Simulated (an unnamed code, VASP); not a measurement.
**SiSe3 in VASP and in the unnamed code**

```xyz
8
Lattice="2.9009 5.0245 0.0000 -2.9009 5.0245 0.0000 0.0000 0.0000 8.8136" Properties=species:S:1:pos:R:3 pbc="T T T"
Si    0.0000    6.6993    2.2034
Si    0.0000    3.3497    6.6102
Se   -2.2264    6.6981    2.2034
Se   -1.1122    1.4209    6.6102
Se    1.1142    4.7718    2.2034
Se    2.2264    3.3508    6.6102
Se    1.1122    8.6280    2.2034
Se   -1.1142    5.2772    6.6102
```

Alike in both runs: functional PBE; k mesh 4 × 4 × 3; no spin polarisation.

The unnamed code relaxed the structure, and its values are those at the end. VASP's run is a single point on that final structure, the one shown.

```csv
,VASP,unnamed code
version,VASP 6.6.1,unnamed code
potentials or method,"VASP PAW PBE potentials, release 64 (Si, Se)",PAW plane waves
plane-wave cutoff (eV),520,420
occupations,"methfessel-paxton of order 1, width 0.2773 eV","cold, width 0.2773 eV"
valence electrons in the cell,44,104
```

The unnamed code gave:

* gap on the k mesh at the Fermi level (eV): none
* pressure (GPa): 0.0
* rms of the force components (eV/Å): 0.000

Q: Estimate VASP's values.

A: gap on the k mesh at the Fermi level (eV): none; pressure (GPa): 0.1; rms of the force components (eV/Å): 0.031.

A gap of «none» marks a metal or a gap that the smearing closes. VASP's potentials hold 44 valence electrons a cell and the unnamed code's 104, so a difference there can come from the potentials and not from the codes. The unnamed code's warnings: structure snapped to symmetry.
